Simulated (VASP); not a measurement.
Crystal: Sr4Sc.

```
Sr Sc
1.0
     5.26016    0.00000    0.00000
     0.00000    5.26016    0.00000
     0.00000    0.00000    5.26016
Sr Sc
4 1
Direct
  0.00000 0.00000 0.00000
  0.50000 0.00000 0.00000
  0.00000 0.50000 0.00000
  0.00000 0.00000 0.50000
  0.50000 0.50000 0.50000
```

The cell was generated, and may not be a known phase.

```yaml
Program: VASP 6.6.1
Task: relaxation of cell and atoms
Functional: PBE
Potentials_or_basis: VASP PAW PBE potentials, release 64 (Sr_sv, Sc_sv)
Cutoff: 500 eV
k_mesh: 3 × 3 × 3
Occupations: gaussian, width 0.2 eV
Spin: no spin polarisation
```

At the start: pressure 14.9 GPa; volume 29.11 Å³/atom.

Where does the relaxation end?

Over 5 steps the energy falls by 628.2 meV/atom and the volume is 52.54 Å³/atom (+80.5 %); space group Pm-3m (No. 221, to 0.1 Å) before and after.

Step by step:
| step | energy change (eV) | largest force (eV/Å) | pressure (GPa) | volume (Å³) |
| --- | --- | --- | --- | --- |
| 1 | 0.0000 | 0.0000 | 14.93 | 145.54 |
| 2 | -2.8291 | 0.0000 | 2.46 | 210.50 |
| 3 | -3.0756 | 0.0000 | 0.97 | 234.16 |
| 4 | -3.0811 | 0.0000 | -0.62 | 286.67 |
| 5 | -3.1410 | 0.0000 | -0.13 | 262.72 |

Final structure:
```cif
data_structure
_symmetry_space_group_name_H-M 'P 1'
_symmetry_Int_Tables_number 1
_cell_length_a 6.4047
_cell_length_b 6.4047
_cell_length_c 6.4047
_cell_angle_alpha 90.000
_cell_angle_beta 90.000
_cell_angle_gamma 90.000
_cell_volume 262.72
loop_
_atom_site_label
_atom_site_type_symbol
_atom_site_fract_x
_atom_site_fract_y
_atom_site_fract_z
_atom_site_occupancy
Sr1 Sr 0.00000 0.00000 0.00000 1
Sr2 Sr 0.50000 0.00000 0.00000 1
Sr3 Sr 0.00000 0.50000 0.00000 1
Sr4 Sr 0.00000 0.00000 0.50000 1
Sc1 Sc 0.50000 0.50000 0.50000 1
```

Caveat: the k points lie up to 0.33 Å⁻¹ apart in the final cell, too coarse for converged energies and pressures of a metal; the volume moved by over 15 % at a fixed basis, so the end points are rough.

The PBE cell relaxation behind this (5 atoms in its input) needed 5.2 min (wall time) on one MPI rank of Intel Xeon 8481C. The command was `mpirun -np 1 vasp_std > vasp.out`. The host was shared with other jobs.
